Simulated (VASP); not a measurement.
Input of a VASP 6.6.1 run:

INCAR

```
SYSTEM = LiNbO3
ALGO     = Normal         ! electronic algorithm
EDIFF    = 1E-6           ! SCF threshold, eV
ENCUT    = 520            ! plane-wave cutoff, eV
ISIF     = 2              ! what is computed and relaxed
ISMEAR   = 0              ! smearing method
LASPH    = .True.         ! aspherical terms in the spheres
LCHARG   = .True.         ! write CHGCAR
LELF     = .True.         ! ELF
LREAL    = .False.        ! projectors in reciprocal space
LVHAR    = .True.       
LWAVE    = .False.        ! write WAVECAR
NBANDS   = 45             ! bands
NELM     = 60             ! most SCF steps
PREC     = Accurate       ! precision mode
SIGMA    = 0.02           ! smearing width, eV
```

KPOINTS

```
k-points
0
Gamma
  6 6 6
  0 0 0
```

POSCAR

```
LiNbO3
1.0
    2.5374057836      1.4649719122      4.4647410830
   -2.5374057836      1.4649719122      4.4647410830
    0.0000000000     -2.9299438244      4.4647410829
Li Nb O
2 2 6
Direct
    0.3570871847      0.3570871847      0.3570871847
    0.6429128153      0.6429128153      0.6429128153
    0.1426028821      0.1426028821      0.1426028821
    0.8573971179      0.8573971179      0.8573971179
    0.5591342993      0.9539752058      0.2292741800
    0.2292741800      0.5591342993      0.9539752058
    0.9539752058      0.2292741800      0.5591342993
    0.4408657007      0.0460247942      0.7707258200
    0.7707258200      0.4408657007      0.0460247942
    0.0460247942      0.7707258200      0.4408657007
```

Potentials or basis: VASP PAW LDA potentials, release 64 (Li_sv, Nb_sv, O).

Launch:

```sh
$ cat potpaw_LDA.64/Li_sv/POTCAR potpaw_LDA.64/Nb_sv/POTCAR potpaw_LDA.64/O/POTCAR > POTCAR
$ mpirun -np 1 vasp_std > vasp.out
```

Question: Estimate the largest force.

Answer: 0.051 eV/Å.

Question: What does it give for the band gap on the k mesh?

Answer: 3.90 eV (least direct gap 3.92 eV).

Forces in eV/Å, atoms in the order of the input:
```
Li   0.000  0.000  0.004
Li   0.000  0.000 -0.004
Nb   0.000  0.000  0.034
Nb   0.000  0.000 -0.034
O   -0.012 -0.041  0.028
O    0.042  0.010  0.028
O   -0.029  0.031  0.028
O    0.012  0.041 -0.028
O   -0.042 -0.010 -0.028
O    0.029 -0.031 -0.028
```

 A k mesh can miss the band edges.

The LDA single point behind this (10 atoms in its input) took 2 min on one MPI rank of Intel Xeon 6975P-C (Granite Rapids). The host was shared, so the time is rough.
